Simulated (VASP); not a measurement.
# AlAs (F-43m) in VASP: a series of runs

Runs on AlAs. Level: PBEsol. Tasks: single point.

All numbers are computed with VASP 6.6.1; they aren't measurements. Logs are shortened: lines on timing, memory, paths and dates and some standing lists are left out, and cuts for length are marked.

**1. The cell of the first run**

Symmetry: F-43m, No. 216, cubic system. Conventional cell: a = 5.661 Å, b = 5.661 Å, c = 5.661 Å, α = 90.00°, β = 90.00°, γ = 90.00°. Al (site symmetry -43m) has 4 As at 2.45 Å within 3.2 Å. Within 3.2 Å of As (site symmetry -43m) lie 4 Al at 2.45 Å.

**2. Single point, PBEsol**

Contents of INCAR:

```
  ALGO = Normal
  EDIFF = 1E-6
  ENCUT = 500
  GGA = PS
  GGA_COMPAT = F
  ISIF = 2
  ISMEAR = 0
  LASPH = T
  LCHARG = F
  LREAL = F
  LWAVE = F
  NBANDS = 11
  NELM = 120
  PREC = Accurate
  SIGMA = 0.01
```

Contents of KPOINTS:

```
k-points
0
Gamma
  6 6 6
```

Contents of POSCAR:

```
AlAs
1.0
    0.0000000000      2.8304000000      2.8304000000
    2.8304000000      0.0000000000      2.8304000000
    2.8304000000      2.8304000000      0.0000000000
Al As
1 1
Direct
    0.0000000000      0.0000000000      0.0000000000
    0.7500000000      0.7500000000      0.7500000000
```

Potentials or basis: VASP PAW PBE potentials, release 64 (Al, As).

Started as:

```
> cat potpaw_PBE.64/Al/POTCAR potpaw_PBE.64/As/POTCAR > POTCAR
> mpirun -np 1 vasp_std > vasp.out
```

OUTCAR:

```text
EDIFF = 1E-6
   ENCUT = 500
   GGA = PS
   ISIF = 2
   ISMEAR = 0
   LASPH = T
   LREAL = F
   NELM = 120
   PREC = Accurate

 ion  position               nearest neighbor table
   1  0.000  0.000  0.000-   2 2.45   2 2.45   2 2.45   2 2.45
   2  0.750  0.750  0.750-   1 2.45   1 2.45   1 2.45   1 2.45

  LATTYP: Found a face centered cubic cell.
 ALAT       =     5.6608000000

  Lattice vectors:

 A1 = (   0.0000000000,   2.8304000000,   2.8304000000)
 A2 = (   2.8304000000,   0.0000000000,   2.8304000000)
 A3 = (   2.8304000000,   2.8304000000,   0.0000000000)

Analysis of symmetry for initial positions (statically):
=====================================================================
 Subroutine PRICEL returns:
 Original cell was already a primitive cell.

 Routine SETGRP: Setting up the symmetry group for a
 face centered cubic supercell.

 Subroutine GETGRP returns: Found 24 space group operations
 (whereof 24 operations were pure point group operations)
 out of a pool of 48 trial point group operations.

The static configuration has the point symmetry T_d .

Analysis of symmetry for dynamics (positions and initial velocities):
=====================================================================
 Subroutine PRICEL returns:
 Original cell was already a primitive cell.

 Routine SETGRP: Setting up the symmetry group for a
 face centered cubic supercell.

 Subroutine GETGRP returns: Found 24 space group operations
 (whereof 24 operations were pure point group operations)
 out of a pool of 48 trial point group operations.

The dynamic configuration has the point symmetry T_d .

 Subroutine INISYM returns: Found 24 space group operations
 (whereof 24 operations are pure point group operations),
 and found     1 'primitive' translations

----------------------------------------------------------------------------------------

                                     Primitive cell

  volume of cell :      45.3496

  direct lattice vectors                    reciprocal lattice vectors
     0.000000000  2.830400000  2.830400000    -0.176653477  0.176653477  0.176653477
     2.830400000  0.000000000  2.830400000     0.176653477 -0.176653477  0.176653477
     2.830400000  2.830400000  0.000000000     0.176653477  0.176653477 -0.176653477

  length of vectors
     4.002790067  4.002790067  4.002790067     0.305972797  0.305972797  0.305972797

  position of ions in fractional coordinates (direct lattice)
     0.000000000  0.000000000  0.000000000
     0.750000000  0.750000000  0.750000000

  ion indices of the primitive-cell ions
   primitive index   ion index
                 1           1
                 2           2

----------------------------------------------------------------------------------------

 KPOINTS: k-points

Automatic generation of k-mesh.
 Grid dimensions read from file:
 generate k-points for:    6    6    6

 Generating k-lattice:

  Cartesian coordinates                     Fractional coordinates (reciprocal lattice)
    -0.029442246  0.029442246  0.029442246     0.166666667  0.000000000  0.000000000
     0.029442246 -0.029442246  0.029442246     0.000000000  0.166666667  0.000000000
     0.029442246  0.029442246 -0.029442246     0.000000000  0.000000000  0.166666667

  Length of vectors
     0.050995466  0.050995466  0.050995466

  Shift w.r.t. Gamma in fractional coordinates (k-lattice)
     0.000000000  0.000000000  0.000000000

 Subroutine IBZKPT returns following result:
 ===========================================

 Found     16 irreducible k-points:

 Following reciprocal coordinates:
            Coordinates               Weight
  0.000000  0.000000  0.000000      1.000000
  0.166667  0.000000  0.000000      8.000000
  0.333333  0.000000  0.000000      8.000000
  0.500000  0.000000  0.000000      4.000000
  0.166667  0.166667  0.000000      6.000000
  0.333333  0.166667  0.000000     24.000000
[... 8 lines left out ...]
 -0.333333  0.333333  0.166667     24.000000
 -0.333333  0.500000  0.166667     12.000000
   k-points           NKPTS =     16   k-points in BZ     NKDIM =     16   number of bands    NBANDS=     11
   number of dos      NEDOS =    301   number of ions     NIONS =      2
   total plane-waves  NPLWV =  27000
   dimension x,y,z NGX =    30 NGY =   30 NGZ =   30
   dimension x,y,z NGXF=    60 NGYF=   60 NGZF=   60
   ions per type =               1   1
   NGX,Y,Z   is equivalent  to a cutoff of  12.46, 12.46, 12.46 a.u.
   NGXF,Y,Z  is equivalent  to a cutoff of  24.92, 24.92, 24.92 a.u.
 SYSTEM =  unknown system
   PREC   = accura    normal or accurate (medium, high low for compatibility)
   ISTART =      0    job   : 0-new  1-cont  2-samecut
   ICHARG =      2    charge: 1-file 2-atom 10-const
   ISPIN  =      1    spin polarized calculation?
   LNONCOLLINEAR =      F non collinear calculations
   LSORBIT =      F    spin-orbit coupling
   LASPH  =      T    aspherical Exc in radial PAW
   ENCUT  =  500.0 eV  36.75 Ry    6.06 a.u.   7.30  7.30  7.30*2*pi/ulx,y,z
   NELM   =    120;   NELMIN=  2; NELMDL= -5     # of ELM steps
   EDIFF  = 0.1E-05   stopping-criterion for ELM
   LREAL  =      F    real-space projection
   EDIFFG = 0.1E-04   stopping-criterion for IOM
   NSW    =      0    number of steps for IOM
   IBRION =     -1    ionic relax: 0-MD 1-quasi-New 2-CG
   NFREE  =      0    steps in history (QN), initial steepest desc. (CG)
   ISIF   =      2    stress and relaxation
   ISYM   =      2    0-nonsym 1-usesym 2-fastsym
   POTIM  = 0.5000    time-step for ionic-motion
   TEBEG  =    0.0;   TEEND  =   0.0 temperature during run
   PSTRESS=    0.0 pullay stress
   NELECT =       8.0000    total number of electrons
   NUPDOWN=      -1.0000    fix difference up-down
   EMIN   =  10.00;   EMAX   =-10.00  energy-range for DOS
   EFERMI =   0.00;   METHOD = LEGACY
   ISMEAR =     0;   SIGMA  =   0.01  broadening in eV -4-tet -1-fermi 0-gaus
   EFERMI_NEDOS =   21; number of points for ismear=-14 and -15
   IALGO  =     38    algorithm
   IMIX   =      4    mixing-type and parameters
     AMIX     =   0.40;   BMIX     =  1.00
     AMIX_MAG =   1.60;   BMIX_MAG =  1.00
  volume/ion in A,a.u.               =      22.67       153.02
  Fermi-wavevector in a.u.,A,eV,Ry     =   0.918150  1.735052 11.469706  0.843000
  Thomas-Fermi vector in A             =   2.043199
   LORBIT       =      0    0 simple, 1 ext, 2 COOP (PROOUT), +10 PAW based schemes
   GGA     = PS    functional components
   LHFCALC =     F    Hartree Fock is set to
   AEXX    =    0.0000 exact exchange contribution
   IVDW    =     0    specifies the selected vdW correction
   LEPSILON=     F    determine dielectric tensor
   LRPA    =     F    only Hartree local field effects (RPA)
 non-spin polarized calculation
 Gauss-broadening in eV      SIGMA  =   0.01
  energy-cutoff  :      500.00
  volume of cell :       45.35
 maximum number of plane-waves:      1167
 NGX is ok and might be reduce to    30

 number of electron       8.0000000 magnetization

 Free energy of the ion-electron system (eV)
  ---------------------------------------------------
  ext. energy  EPLUGINS =         0.00000000
  ---------------------------------------------------
  free energy    TOTEN  =       -10.05235339 eV

  energy without entropy =      -10.05235339  energy(sigma->0) =      -10.05235339

 E-fermi :   3.9211     XC(G=0):  -9.1934

 val. band max:        3.8077286893   @ k =   0.0000   0.0000   0.0000
 cond. band min:       5.1223370411   @ k =   0.5000   0.5000   0.0000
 fundamental gap:      1.3146083518
 Fermi energy:         3.9210577234

 k-point     1 :       0.0000    0.0000    0.0000
  band No.  band energies     occupation
      1      -8.0796      2.00000
      2       3.8077      2.00000
      3       3.8077      2.00000
      4       3.8077      2.00000
      5       5.7860      0.00000
      6       8.0665      0.00000
      7       8.0665      0.00000
      8       8.0665      0.00000
      9      12.5151      0.00000
     10      12.7944      0.00000
     11      12.7944      0.00000

 k-point     2 :       0.1667    0.0000    0.0000
  band No.  band energies     occupation
      1      -7.8102      2.00000
      2       1.6903      2.00000
      3       3.5435      2.00000
      4       3.5435      2.00000
      5       6.5742      0.00000
      6       8.5026      0.00000
      7       8.5026      0.00000
      8       8.9470      0.00000
      9      11.9816      0.00000
     10      11.9816      0.00000
     11      13.3872      0.00000

 k-point     3 :       0.3333    0.0000    0.0000
  band No.  band energies     occupation
      1      -7.1276      2.00000
      2      -0.7142      2.00000
      3       3.1426      2.00000
      4       3.1426      2.00000
      5       6.1137      0.00000
      6       8.6247      0.00000
      7       8.6247      0.00000
      8      11.1894      0.00000
      9      12.7983      0.00000
     10      12.7983      0.00000
     11      13.0313      0.00000

 k-point     4 :       0.5000    0.0000    0.0000
  band No.  band energies     occupation
      1      -6.6509      2.00000
      2      -1.7983      2.00000
      3       2.9812      2.00000
      4       2.9812      2.00000
      5       5.8858      0.00000
      6       8.4348      0.00000
      7       8.4348      0.00000
      8      11.3818      0.00000
      9      14.8690      0.00000
     10      15.3083      0.00000
     11      15.3083      0.00000
[... 127 lines left out ...]
 k-point    14 :       0.5000    0.3333    0.1667
  band No.  band energies     occupation
      1      -6.5992      2.00000
      2      -0.8475      2.00000
      3       1.0563      2.00000
      4       2.1430      2.00000
      5       7.3929      0.00000
      6       8.3065      0.00000
      7       8.8889      0.00000
      8      11.6880      0.00000
      9      13.0151      0.00000
     10      14.4441      0.00000
     11      16.7256      0.00000

 k-point    15 :      -0.3333    0.3333    0.1667
  band No.  band energies     occupation
      1      -6.2362      2.00000
      2      -1.3307      2.00000
      3       0.5979      2.00000
      4       1.7572      2.00000
      5       7.6602      0.00000
      6       8.3272      0.00000
      7      10.4695      0.00000
      8      11.1444      0.00000
      9      12.1112      0.00000
     10      15.2193      0.00000
     11      16.5560      0.00000

 k-point    16 :      -0.3333    0.5000    0.1667
  band No.  band energies     occupation
      1      -6.0749      2.00000
      2      -1.3945      2.00000
      3       0.8376      2.00000
      4       1.0842      2.00000
      5       6.8812      0.00000
      6       7.8622      0.00000
      7      10.8669      0.00000
      8      11.5826      0.00000
      9      14.3343      0.00000
     10      16.0965      0.00000
     11      16.3021      0.00000

------------------------ aborting loop because EDIFF is reached ----------------------------------------

  FORCE on cell =-STRESS in cart. coord.  units (eV):
  Direction    XX          YY          ZZ          XY          YZ          ZX
  --------------------------------------------------------------------------------------
  -------------------------------------------------------------------------------------
  Total        0.2368961      0.2368961      0.2368961      0.0000000      0.0000000     -0.0000000
  in kB        8.3694145      8.3694145      8.3694145      0.0000000      0.0000000     -0.0000000
  external PRESSURE =       8.3694145 kB  Pullay stress =       0.0000000 kB

 VOLUME and BASIS-vectors are now :
 -----------------------------------------------------------------------------
  energy-cutoff  :      500.00
  volume of cell :       45.35
      direct lattice vectors                 reciprocal lattice vectors
     0.000000000  2.830400000  2.830400000    -0.176653477  0.176653477  0.176653477
     2.830400000  0.000000000  2.830400000     0.176653477 -0.176653477  0.176653477
     2.830400000  2.830400000  0.000000000     0.176653477  0.176653477 -0.176653477

 POSITION                                       TOTAL-FORCE (eV/Angst)
 -----------------------------------------------------------------------------------
      0.00000      0.00000      0.00000        -0.000000     -0.000000      0.000000
      4.24560      4.24560      4.24560         0.000000      0.000000     -0.000000
 -----------------------------------------------------------------------------------
    total drift:                               -0.000000     -0.000000     -0.000000

  FREE ENERGIE OF THE ION-ELECTRON SYSTEM (eV)
  ---------------------------------------------------
  free  energy   TOTEN  =       -10.0523533918 eV

  energy  without entropy=      -10.0523533918  energy(sigma->0) =      -10.05235339
```

It took 8.6 s on 1 thread of Intel Xeon Platinum 8259CL at 2.50GHz (Skylake/Cascade Lake), shared host; peak memory 0.16 GiB.

Results:

```
Free energy            : -10.0524 eV
Pressure               : 0.8 GPa
Band gap on the k mesh : 1.31 eV (least direct gap 1.98 eV)
```

Caveat: the PAW data sets were made with another functional, which shifts forces and pressure a little.

**3. Single point, PBEsol**

Contents of INCAR:

```
SYSTEM = AlAs
  ALGO = Normal
  EDIFF = 1E-6
  ENCUT = 500
  GGA = PS
  GGA_COMPAT = .FALSE.
  ISIF = 2
  ISMEAR = 0
  LASPH = .TRUE.
  LCHARG = .TRUE.
  LELF = .TRUE.
  LREAL = .FALSE.
  LVHAR = .TRUE.
  LWAVE = .FALSE.
  NBANDS = 11
  NELM = 120
  PREC = Accurate
  SIGMA = 0.01
```

Contents of KPOINTS:

```
k-points
0
G
  6 6 6
  0 0 0
```

POSCAR is that of step 2.

Potentials or basis: VASP PAW PBE potentials, release 64 (Al, As).

Started as:

```
> cat potpaw_PBE.64/Al/POTCAR potpaw_PBE.64/As/POTCAR > POTCAR
> mpirun -np 1 vasp_std > vasp.out
```

OUTCAR:

```text
SYSTEM = AlAs
   EDIFF = 1E-6
   ENCUT = 500
   GGA = PS
   ISIF = 2
   ISMEAR = 0
   LASPH = .TRUE.
   LREAL = .FALSE.
   NELM = 120
   PREC = Accurate

 ion  position               nearest neighbor table
   1  0.000  0.000  0.000-   2 2.45   2 2.45   2 2.45   2 2.45
   2  0.750  0.750  0.750-   1 2.45   1 2.45   1 2.45   1 2.45

  LATTYP: Found a face centered cubic cell.
 ALAT       =     5.6608000000

  Lattice vectors:

 A1 = (   0.0000000000,   2.8304000000,   2.8304000000)
 A2 = (   2.8304000000,   0.0000000000,   2.8304000000)
 A3 = (   2.8304000000,   2.8304000000,   0.0000000000)

Analysis of symmetry for initial positions (statically):
=====================================================================
 Subroutine PRICEL returns:
 Original cell was already a primitive cell.

 Routine SETGRP: Setting up the symmetry group for a
 face centered cubic supercell.

 Subroutine GETGRP returns: Found 24 space group operations
 (whereof 24 operations were pure point group operations)
 out of a pool of 48 trial point group operations.

The static configuration has the point symmetry T_d .

Analysis of symmetry for dynamics (positions and initial velocities):
[... 161 lines left out ...]
      2       3.8077      2.00000
      3       3.8077      2.00000
      4       3.8077      2.00000
      5       5.7860      0.00000
      6       8.0665      0.00000
      7       8.0665      0.00000
      8       8.0665      0.00000
      9      12.5151      0.00000
     10      12.7944      0.00000
     11      12.7944      0.00000
[... 197 lines left out ...]
 k-point    16 :      -0.3333    0.5000    0.1667
  band No.  band energies     occupation
      1      -6.0749      2.00000
      2      -1.3945      2.00000
      3       0.8376      2.00000
      4       1.0842      2.00000
      5       6.8812      0.00000
      6       7.8622      0.00000
      7      10.8669      0.00000
      8      11.5826      0.00000
      9      14.3343      0.00000
     10      16.0965      0.00000
     11      16.3021      0.00000

------------------------ aborting loop because EDIFF is reached ----------------------------------------

  FORCE on cell =-STRESS in cart. coord.  units (eV):
  Direction    XX          YY          ZZ          XY          YZ          ZX
  --------------------------------------------------------------------------------------
  -------------------------------------------------------------------------------------
  Total        0.2368961      0.2368961      0.2368961      0.0000000      0.0000000     -0.0000000
  in kB        8.3694145      8.3694145      8.3694145      0.0000000      0.0000000     -0.0000000
  external PRESSURE =       8.3694145 kB  Pullay stress =       0.0000000 kB

 VOLUME and BASIS-vectors are now :
 -----------------------------------------------------------------------------
  energy-cutoff  :      500.00
  volume of cell :       45.35
      direct lattice vectors                 reciprocal lattice vectors
     0.000000000  2.830400000  2.830400000    -0.176653477  0.176653477  0.176653477
     2.830400000  0.000000000  2.830400000     0.176653477 -0.176653477  0.176653477
     2.830400000  2.830400000  0.000000000     0.176653477  0.176653477 -0.176653477

 POSITION                                       TOTAL-FORCE (eV/Angst)
 -----------------------------------------------------------------------------------
      0.00000      0.00000      0.00000        -0.000000     -0.000000      0.000000
      4.24560      4.24560      4.24560         0.000000      0.000000     -0.000000
 -----------------------------------------------------------------------------------
    total drift:                               -0.000000     -0.000000     -0.000000

  FREE ENERGIE OF THE ION-ELECTRON SYSTEM (eV)
  ---------------------------------------------------
  free  energy   TOTEN  =       -10.0523533918 eV

  energy  without entropy=      -10.0523533918  energy(sigma->0) =      -10.05235339
```

stdout:

```text
POSCAR found type information on POSCAR AlAs
 POSCAR found :  2 types and       2 ions
 scaLAPACK will be used
 -----------------------------------------------------------------------------
|                                                                             |
|                                                                             |
|     You enforced a specific xc type in the INCAR file but a different       |
|     I HOPE YOU KNOW WHAT YOU ARE DOING!                                     |
|                                                                             |
 -----------------------------------------------------------------------------

 LDA part: xc-table for (Slater+PW92), standard interpolation
 POSCAR, INCAR and KPOINTS ok, starting setup
 FFT: planning ... GRIDC
 FFT: planning ... GRID_SOFT
 FFT: planning ... GRID
 WAVECAR not read
 entering main loop
```

Wall time 9.5 s (1 thread of Intel Xeon Platinum 8259CL at 2.50GHz (Skylake/Cascade Lake), shared host); peak memory 0.16 GiB.

Results:

```yaml
Free_energy: -10.0524 eV
Pressure: 0.8 GPa
Band_gap_on_the_k_mesh: 1.31 eV (least direct gap 1.98 eV)
```

Levels at points of the mesh, in eV from the valence-band top:
```tsv
k point	band 2	band 3	band 4	band 5	band 6	band 7
(0.00, 0.00, 0.00)	0.00	0.00	0.00	1.98	4.26	4.26
(0.50, 0.00, 0.00)	-5.61	-0.83	-0.83	2.08	4.63	4.63
(0.50, 0.50, 0.00)	-5.45	-2.19	-2.19	1.31	2.21	10.28
```

Caveat: the PAW data sets were made with another functional, which shifts forces and pressure a little. A hybrid or GW would open this gap; PBEsol tends to underestimate it.
